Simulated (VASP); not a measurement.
A run of VASP 6.6.1 is set up as follows.

Contents of INCAR:

```
SYSTEM = Al
  ALGO = Normal
  DIPOL = 0.5 0.5 0.660
  EDIFF = 1E-6
  ENCUT = 400
  GGA = PS
  GGA_COMPAT = .FALSE.
  IDIPOL = 3
  ISIF = 2
  ISMEAR = 1
  LASPH = .TRUE.
  LCHARG = .TRUE.
  LDIPOL = .TRUE.
  LELF = .TRUE.
  LREAL = .FALSE.
  LVACPOTAV = .TRUE.
  LVHAR = .TRUE.
  LWAVE = .FALSE.
  NBANDS = 14
  NELM = 120
  NELMDL = -8
  PREC = Accurate
  SIGMA = 0.1
```

The input KPOINTS:

```
k-points
0
G
  12 12 1
  0 0 0
```

File POSCAR:

```
Al
1.0
    2.8803559654      0.0000000000      0.0000000000
    0.0000000000      2.8803559654      0.0000000000
    0.0000000000      0.0000000000     25.9261390167
Al
4
Direct
    0.0000000000      0.0000000000      0.5464255968
    0.5000000000      0.5000000000      0.6211355911
    0.0000000000      0.0000000000      0.6968799515
    0.5000000000      0.5000000000      0.7741100421
```

Potentials or basis: VASP PAW PBE potentials, release 64 (Al).

Command:

```sh
$ cat potpaw_PBE.64/Al/POTCAR > POTCAR
$ mpirun -np 1 vasp_std > vasp.out
```

(1) Predict the largest force.

(2) Estimate the band gap on the k mesh.

## Answers

(1) 0.223 eV/Å.

(2) zero (bands 6 and 7 overlap by 2.84 eV).

Caveat: the PAW data sets were made with another functional, which shifts forces and pressure a little.

The PBEsol single point behind this (4 atoms in its input) needed 2.3 min of wall time on one MPI rank of Intel Xeon 8481C. The host was shared with other jobs, which can slow a run.
